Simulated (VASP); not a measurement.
## ZrO: single point with PBEsol-based screened hybrid with 25 % exact exchange

ZrO:

```xyz
2
Lattice="2.1511 -2.1516 0.0000 2.1511 2.1516 0.0000 0.0000 0.0000 3.2088" Properties=species:S:1:pos:R:3 pbc="T T T"
Zr    0.0000    0.0000    0.0000
O     2.1511    0.0000    0.0000
```

* Program: VASP 6.6.1
* Task: single point
* Functional: PBEsol-based screened hybrid with 25 % exact exchange
* Potentials or basis: VASP PAW PBE potentials, release 64 (Zr_sv, O)
* Cutoff: 520 eV
* k mesh: 5 × 5 × 5
* Occupations: fermi-dirac, width 0.05 eV
* Spin: no spin polarisation

```json
{
 "Pressure": "0.4 GPa",
 "Band gap on the k mesh": "zero (bands 9 and 10 overlap by 4.78 eV)"
}
```

Stress tensor (GPa, compression positive):
```
 0.64  0.00  0.00
 0.00  0.61  0.00
 0.00  0.00 -0.09
```

Levels at points of the mesh, in eV from the Fermi level:
| k point | band 7 | band 8 | band 9 | band 10 | band 11 | band 12 |
| --- | --- | --- | --- | --- | --- | --- |
| (0.00, 0.00, 0.00) | -6.25 | -5.77 | -4.21 | -3.08 | 3.64 | 3.66 |

It took 20 min on 1 thread of AMD EPYC 7R13 Processor (Zen 3), on a shared host, peak memory 0.23 GiB.

Caveat: the k points lie up to 0.41 Å⁻¹ apart, too coarse for converged energies and pressures of a metal; the PAW data sets were made with another functional, which shifts forces and pressure a little.
